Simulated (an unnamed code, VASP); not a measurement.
**Be3ZnSe in VASP and in the unnamed code**

INCAR

```
SYSTEM = Be3ZnSe
PREC = Accurate ; ENCUT = 600
EDIFF = 1E-7 ; ISMEAR = 0
SIGMA = 0.2 ; LREAL = .False.
LASPH = .True. ; NELM = 120
ALGO = Normal ; ISIF = 3
LWAVE = .False. ; LCHARG = .False.
GGA = PE ; IBRION = 2
NSW = 36 ; EDIFFG = -0.08
GGA_COMPAT = .False. ; NELMIN = 4
```

The input KPOINTS:

```
Automatic mesh
0
Gamma
  4 4 4
  0 0 0
```

The input POSCAR:

```
Be3ZnSe
1.0
    3.9500000000      0.0000000000      0.0000000000
    0.0000000000      3.9500000000      0.0000000000
    0.0000000000      0.0000000000      3.9500000000
Be Zn Se
3 1 1
Direct
    0.0000000000      0.5000000000      0.5000000000
    0.5000000000      0.0000000000      0.5000000000
    0.5000000000      0.5000000000      0.0000000000
    0.0000000000      0.0000000000      0.0000000000
    0.5000000000      0.5000000000      0.5000000000
```

Input for the unnamed code:

```yaml
crystal:
  lattice:
    - [3.95, 0.0, 0.0]
    - [0.0, 3.95, 0.0]
    - [0.0, 0.0, 3.95]
  atoms:
    - { symbol: Be, position: [0.0, 0.5, 0.5] }
    - { symbol: Be, position: [0.5, 0.0, 0.5] }
    - { symbol: Be, position: [0.5, 0.5, 0.0] }
    - { symbol: Zn, position: [0.0, 0.0, 0.0] }
    - { symbol: Se, position: [0.5, 0.5, 0.5] }
basis:
  ecutwfc: 420
kpoints:
  mp_grid: { grid: [4, 4, 4] }
hamiltonian:
  xc: pbe
scf:
  occupations: { method: gaussian, width: 0.2 }
  lower_state_search: "off"
output:
  forces: true
  stress: true
  eigenvalues: true
relax:
  adjacent_minimum: "off"
  f_tol: 0.08
  max_steps: 16
  cell: { stress_tol: 0.8 }
```

Alike in both runs: task relaxation of cell and atoms; functional PBE; k mesh 4 × 4 × 4; occupations gaussian, width 0.2 eV; no spin polarisation.

|  | VASP | unnamed code |
| --- | --- | --- |
| version | VASP 6.6.1 | unnamed code |
| potentials or method | VASP PAW PBE potentials, release 64 (Be, Zn, Se) | scalar-relativistic, plane waves, PAW |
| plane-wave cutoff (eV) | 600 | 420 |
| valence electrons in the cell | 24 | 34 |

The unnamed code gave:

| Property | Result |
| --- | --- |
| gap on the k mesh at the Fermi level, each at its own relaxed structure (eV) | none |
| relaxed volume (Å³/atom) | 16.36 |
| relaxed length of the cell vector where the two differ most in proportion (Å) | 4.341 |

**Question.** Estimate VASP's values.

**Answer.** gap on the k mesh at the Fermi level, each at its own relaxed structure (eV): none; relaxed volume (Å³/atom): 16.38; relaxed length of the cell vector where the two differ most in proportion (Å): 4.343.

A gap of «none» marks a metal or a gap that the smearing closes. VASP's potentials hold 24 valence electrons a cell and the unnamed code's 34, so a difference there can come from the potentials and not from the codes.

The k mesh is coarse, so the values compare programs but aren't converged. Noted on VASP's run: the volume moved by over 15 %.

Run times:

- unnamed code: 8.4 s of wall time on 1 thread of an AMD EPYC 7R43 (Zen 3), started by `dft run input.yaml --threads 1 --pin off --max-ram 2560MiB --backend cpu --events-out ev --progress --plain --runs-dir out`.

Each time is that of a single run on a shared host, so it is rough. The unnamed code's time covers its whole relaxation, of 5 steps. The unnamed code was a development build.
